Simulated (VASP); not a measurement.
# SrRu3 in VASP: further runs

Runs on SrRu3. Level: PBEsol. Tasks: single point.

Program: VASP 6.6.1. These are calculated values, not measurements. Logs are shortened: lines on timing, memory, paths and dates and some standing lists are left out, and cuts for length are marked.

## 1. The cell of the first run

Symmetry: Cmmm, No. 65, orthorhombic system. Conventional cell: a = 5.707 Å, b = 5.765 Å, c = 4.056 Å, α = 90.00°, β = 90.00°, γ = 90.00°. Within 3.8 Å of Sr (site symmetry mmm) lie 12 Ru at 2.85 to 2.88 Å. Ru (site symmetry 2/m) has 8 Ru at 2.85 to 2.88 Å and 4 Sr at 2.87 Å within 3.8 Å. Within 3.8 Å of Ru (site symmetry mmm) lie 4 Sr at 2.85 to 2.88 Å and 8 Ru at 2.87 Å.

## 2. Single point, PBEsol

File INCAR:

```
ALGO = Normal ; EDIFF = 1E-6
ENCUT = 500 ; GGA = PS
GGA_COMPAT = False ; ISIF = 2
ISMEAR = 0 ; LASPH = True
LCHARG = False ; LREAL = False
LWAVE = False ; NBANDS = 34
NELM = 120 ; PREC = Accurate
SIGMA = 0.05
```

File KPOINTS:

```
k-points
0
Gamma
  8 8 8
```

File POSCAR:

```
SrRu3
1.0
    4.0558937728     -0.0202794689      0.0000000000
   -0.0202794689      4.0558937728      0.0000000000
    0.0000000000      0.0000000000      4.0558937728
Sr Ru
1 3
Direct
    0.0000000000      0.0000000000      0.0000000000
    0.0000000000      0.5000000000      0.5000000000
    0.5000000000      0.5000000000      0.0000000000
    0.5000000000      0.0000000000      0.5000000000
```

Potentials or basis: VASP PAW PBE potentials, release 64 (Sr_sv, Ru_pv).

Launch:

```sh
$ cat potpaw_PBE.64/Sr_sv/POTCAR potpaw_PBE.64/Ru_pv/POTCAR > POTCAR
$ mpirun -np 1 vasp_std > vasp.out
```

OUTCAR:

```text
EDIFF = 1E-6
   ENCUT = 500
   GGA = PS
   ISIF = 2
   ISMEAR = 0
   LASPH = True
   LREAL = False
   NELM = 120
   PREC = Accurate

 ion  position               nearest neighbor table
   1  0.000  0.000  0.000-   3 2.85   3 2.85   4 2.87   2 2.87   4 2.87   2 2.87   2 2.87   4 2.87
                             4 2.87   2 2.87   3 2.88   3 2.88
   2  0.000  0.500  0.500-   4 2.85   4 2.85   1 2.87   1 2.87   3 2.87   1 2.87   1 2.87   3 2.87
                             3 2.87   3 2.87   4 2.88   4 2.88
   3  0.500  0.500  0.000-   1 2.85   1 2.85   4 2.87   2 2.87   4 2.87   4 2.87   4 2.87   2 2.87
                             2 2.87   2 2.87   1 2.88   1 2.88
   4  0.500  0.000  0.500-   2 2.85   2 2.85   3 2.87   1 2.87   3 2.87   3 2.87   3 2.87   1 2.87
                             1 2.87   1 2.87   2 2.88   2 2.88

  LATTYP: Found a base centered orthorhombic cell.
 ALAT       =     5.7072204811
 B/A-ratio  =     1.0100502513
 C/A-ratio  =     0.7106600816

  Lattice vectors:

 A1 = (   4.0558937728,  -0.0202794689,   0.0000000000)
 A2 = (  -0.0202794689,   4.0558937728,   0.0000000000)
 A3 = (   0.0000000000,   0.0000000000,   4.0558937728)

Analysis of symmetry for initial positions (statically):
=====================================================================
 Subroutine PRICEL returns:
 Original cell was already a primitive cell.

 Routine SETGRP: Setting up the symmetry group for a
 base centered orthorhombic supercell.

 Subroutine GETGRP returns: Found  8 space group operations
 (whereof  8 operations were pure point group operations)
 out of a pool of  8 trial point group operations.

The static configuration has the point symmetry D_2h.

Analysis of symmetry for dynamics (positions and initial velocities):
=====================================================================
 Subroutine PRICEL returns:
 Original cell was already a primitive cell.

 Routine SETGRP: Setting up the symmetry group for a
 base centered orthorhombic supercell.

 Subroutine GETGRP returns: Found  8 space group operations
 (whereof  8 operations were pure point group operations)
 out of a pool of  8 trial point group operations.

The dynamic configuration has the point symmetry D_2h.

 Subroutine INISYM returns: Found  8 space group operations
 (whereof  8 operations are pure point group operations),
 and found     1 'primitive' translations

----------------------------------------------------------------------------------------

[... 92 lines left out ...]
   LSORBIT =      F    spin-orbit coupling
   LASPH  =      T    aspherical Exc in radial PAW
   ENCUT  =  500.0 eV  36.75 Ry    6.06 a.u.   7.39  7.39  7.39*2*pi/ulx,y,z
   NELM   =    120;   NELMIN=  2; NELMDL= -5     # of ELM steps
   EDIFF  = 0.1E-05   stopping-criterion for ELM
   LREAL  =      F    real-space projection
   EDIFFG = 0.1E-04   stopping-criterion for IOM
   NSW    =      0    number of steps for IOM
   IBRION =     -1    ionic relax: 0-MD 1-quasi-New 2-CG
   NFREE  =      0    steps in history (QN), initial steepest desc. (CG)
   ISIF   =      2    stress and relaxation
   ISYM   =      2    0-nonsym 1-usesym 2-fastsym
   POTIM  = 0.5000    time-step for ionic-motion
   TEBEG  =    0.0;   TEEND  =   0.0 temperature during run
   PSTRESS=    0.0 pullay stress
   NELECT =      52.0000    total number of electrons
   NUPDOWN=      -1.0000    fix difference up-down
   EMIN   =  10.00;   EMAX   =-10.00  energy-range for DOS
   EFERMI =   0.00;   METHOD = LEGACY
   ISMEAR =     0;   SIGMA  =   0.05  broadening in eV -4-tet -1-fermi 0-gaus
   EFERMI_NEDOS =   21; number of points for ismear=-14 and -15
   IALGO  =     38    algorithm
   IMIX   =      4    mixing-type and parameters
     AMIX     =   0.40;   BMIX     =  1.00
     AMIX_MAG =   1.60;   BMIX_MAG =  1.00
  volume/ion in A,a.u.               =      16.68       112.56
  Fermi-wavevector in a.u.,A,eV,Ry     =   1.506583  2.847029 30.882390  2.269792
  Thomas-Fermi vector in A             =   2.617281
   LORBIT       =      0    0 simple, 1 ext, 2 COOP (PROOUT), +10 PAW based schemes
   GGA     = PS    functional components
   LHFCALC =     F    Hartree Fock is set to
   AEXX    =    0.0000 exact exchange contribution
   IVDW    =     0    specifies the selected vdW correction
   LEPSILON=     F    determine dielectric tensor
   LRPA    =     F    only Hartree local field effects (RPA)
 non-spin polarized calculation
 Gauss-broadening in eV      SIGMA  =   0.05
  energy-cutoff  :      500.00
  volume of cell :       66.72
 maximum number of plane-waves:      1743
 NGX is ok and might be reduce to    30
   NGX = 15   NGY = 15   NGZ = 15

 number of electron      52.0000034 magnetization

 Free energy of the ion-electron system (eV)
  ---------------------------------------------------
  ext. energy  EPLUGINS =         0.00000000
  ---------------------------------------------------
  free energy    TOTEN  =       -27.82860348 eV

  energy without entropy =      -27.81536740  energy(sigma->0) =      -27.82198544

 E-fermi :   8.3147     XC(G=0): -12.7919

 val. band max:        8.3141196583   @ k =   0.3750   0.2500   0.3750
 cond. band min:       8.3205028508   @ k =  -0.3750   0.2500   0.2500
 fundamental gap:      0.0063831926
 Fermi energy:         8.3147043393

 k-point     1 :       0.0000    0.0000    0.0000
  band No.  band energies     occupation
      1     -33.8704      2.00000
      2     -33.8616      2.00000
      3     -33.8524      2.00000
      4     -33.5592      2.00000
      5     -33.5547      2.00000
      6     -33.5500      2.00000
[... 877 lines left out ...]
     33      14.1246      0.00000
     34      15.9259      0.00000

 [... further k-points ...]
[... 5 lines left out ...]
  --------------------------------------------------------------------------------------
  -------------------------------------------------------------------------------------
  Total        0.2887474      0.2887474      0.2911130      0.1821938      0.0000000      0.0000000
  in kB        6.9339363      6.9339363      6.9907417      4.3751733      0.0000000      0.0000000
  external PRESSURE =       6.9528715 kB  Pullay stress =       0.0000000 kB

 VOLUME and BASIS-vectors are now :
 -----------------------------------------------------------------------------
  energy-cutoff  :      500.00
  volume of cell :       66.72
      direct lattice vectors                 reciprocal lattice vectors
     4.055893773 -0.020279469  0.000000000     0.246560945  0.001232805  0.000000000
    -0.020279469  4.055893773  0.000000000     0.001232805  0.246560945  0.000000000
     0.000000000  0.000000000  4.055893773     0.000000000  0.000000000  0.246554781

 POSITION                                       TOTAL-FORCE (eV/Angst)
 -----------------------------------------------------------------------------------
      0.00000      0.00000      0.00000         0.000000     -0.000000      0.000000
     -0.01014      2.02795      2.02795         0.000000     -0.000000      0.000000
      2.01781      2.01781      0.00000        -0.000000      0.000000      0.000000
      2.02795     -0.01014      2.02795         0.000000     -0.000000      0.000000
 -----------------------------------------------------------------------------------
    total drift:                                0.000000      0.000000     -0.000000

  FREE ENERGIE OF THE ION-ELECTRON SYSTEM (eV)
  ---------------------------------------------------
  free  energy   TOTEN  =       -27.8286034830 eV

  energy  without entropy=      -27.8153673973  energy(sigma->0) =      -27.82198544
```

OSZICAR:

```text
N       E                     dE             d eps       ncg     rms          rms(c)
DAV:   1     0.558105547421E+03    0.55811E+03   -0.30541E+04  7140   0.159E+03
DAV:   2    -0.113134157933E+02   -0.56942E+03   -0.55607E+03  7674   0.480E+02
DAV:   3    -0.303452900895E+02   -0.19032E+02   -0.18347E+02  8534   0.853E+01
DAV:   4    -0.310603537602E+02   -0.71506E+00   -0.71222E+00 10224   0.123E+01
DAV:   5    -0.310697374261E+02   -0.93837E-02   -0.93807E-02  8454   0.142E+00    0.638E+01
DAV:   6    -0.280328513729E+02    0.30369E+01   -0.21530E+01  8128   0.268E+01    0.145E+01
DAV:   7    -0.278623631985E+02    0.17049E+00   -0.16563E+00  8024   0.850E+00    0.136E+01
DAV:   8    -0.279687834130E+02   -0.10642E+00   -0.58288E-01  8788   0.607E+00    0.459E+00
DAV:   9    -0.278556808023E+02    0.11310E+00   -0.96996E-01  7380   0.503E+00    0.215E+00
DAV:  10    -0.278291345460E+02    0.26546E-01   -0.71727E-02  7480   0.200E+00    0.587E-01
DAV:  11    -0.278286462510E+02    0.48829E-03   -0.32417E-03  8192   0.352E-01    0.134E-01
DAV:  12    -0.278286125679E+02    0.33683E-04   -0.32712E-04  9294   0.121E-01    0.997E-02
DAV:  13    -0.278286050738E+02    0.74941E-05   -0.51858E-05  8586   0.416E-02    0.262E-02
DAV:  14    -0.278286040572E+02    0.10165E-05   -0.42104E-06  7044   0.146E-02    0.887E-03
DAV:  15    -0.278286034830E+02    0.57423E-06   -0.14262E-06  4398   0.703E-03
   1 F= -.27828603E+02 E0= -.27821985E+02  d E =-.132361E-01
```

Wall time 3.5 min (1 thread of Intel Xeon Platinum 8259CL at 2.50GHz (Skylake/Cascade Lake), shared host); peak memory 0.31 GiB.

Results:

| Quantity | Value |
| --- | --- |
| Free energy | -27.8286 eV |
| Pressure | 0.7 GPa |
| Band gap on the k mesh | zero (bands 26 and 27 overlap by 2.15 eV) |

Caveat: the PAW data sets were made with another functional, which shifts forces and pressure a little.

## 3. Single point, PBEsol (atom 4 (Ru) moved 0.02 Å along z)

File INCAR:

```
  PREC = Accurate
  ENCUT = 500
  EDIFF = 1E-6
  ISMEAR = 0
  SIGMA = 0.05
  LREAL = False
  LASPH = True
  NELM = 120
  ALGO = Normal
  ISIF = 2
  LWAVE = False
  LCHARG = True
  GGA = PS
  LELF = True
  LVHAR = True
  NBANDS = 34
  GGA_COMPAT = False
```

File KPOINTS:

```
Automatic mesh
0
Gamma
  8 8 8
```

File POSCAR:

```
SrRu3
1.0
    4.0558937728      0.0000000000      0.0000000000
    0.0000000000      4.0558937728      0.0000000000
    0.0000000000      0.0000000000      4.0558937728
Sr Ru
1 3
Direct
    0.0000000000      0.0000000000      0.0000000000
    0.0000000000      0.5000000000      0.5000000000
    0.5000000000      0.5000000000      0.0000000000
    0.5000000000      0.0000000000      0.5049310956
```

Potentials or basis: VASP PAW PBE potentials, release 64 (Sr_sv, Ru_pv).

Launch:

```sh
$ cat potpaw_PBE.64/Sr_sv/POTCAR potpaw_PBE.64/Ru_pv/POTCAR > POTCAR
$ mpirun -np 1 vasp_std > vasp.out
```

Run time: 4.8 min. Hardware: 1 thread of Intel Xeon Platinum 8259CL at 2.50GHz (Skylake/Cascade Lake), shared host; peak memory 0.34 GiB.

Results (log left out):

| Item | Value |
| --- | --- |
| Free energy | -27.8289 eV |
| Pressure | 0.7 GPa |
| Largest force | 0.125 eV/Å |
| Band gap on the k mesh | zero (bands 26 and 27 overlap by 2.15 eV) |

Forces on the atoms (eV/Å):
```
Sr   0.000  0.000  0.125
Ru   0.000  0.000 -0.041
Ru   0.000  0.000 -0.023
Ru   0.000  0.000 -0.062
```

Levels at points of the mesh, in eV from the Fermi level:
```csv
k point,band 22,band 23,band 24,band 25,band 26,band 27,band 28,band 29,band 30,band 31
"(0.00, 0.00, 0.00)",-0.82,-0.82,0.66,0.66,1.61,2.02,2.02,2.02,4.76,4.76
"(0.50, 0.00, 0.00)",-1.70,-1.69,-0.42,-0.13,-0.11,0.02,0.02,0.86,2.02,4.40
"(0.00, 0.50, 0.00)",-1.70,-1.70,-0.42,-0.13,-0.10,0.02,0.02,0.86,2.02,4.39
"(0.00, 0.00, 0.50)",-1.69,-1.67,-0.43,-0.13,-0.10,0.02,0.02,0.86,2.02,4.39
"(0.50, 0.50, 0.00)",-1.29,-1.17,-1.13,-0.66,-0.46,-0.46,0.15,0.17,0.70,4.23
"(0.00, 0.50, 0.50)",-1.29,-1.16,-1.13,-0.65,-0.46,-0.46,0.15,0.18,0.70,4.22
"(0.50, 0.00, 0.50)",-1.29,-1.16,-1.13,-0.65,-0.46,-0.46,0.15,0.18,0.70,4.23
"(0.50, 0.50, 0.50)",-0.93,-0.93,-0.25,-0.25,0.90,1.64,1.64,1.64,3.59,3.59
```

Caveat: the cell differs from its parent crystal (atom 4 (Ru) moved 0.02 Å along z); the PAW data sets were made with another functional, which shifts forces and pressure a little.
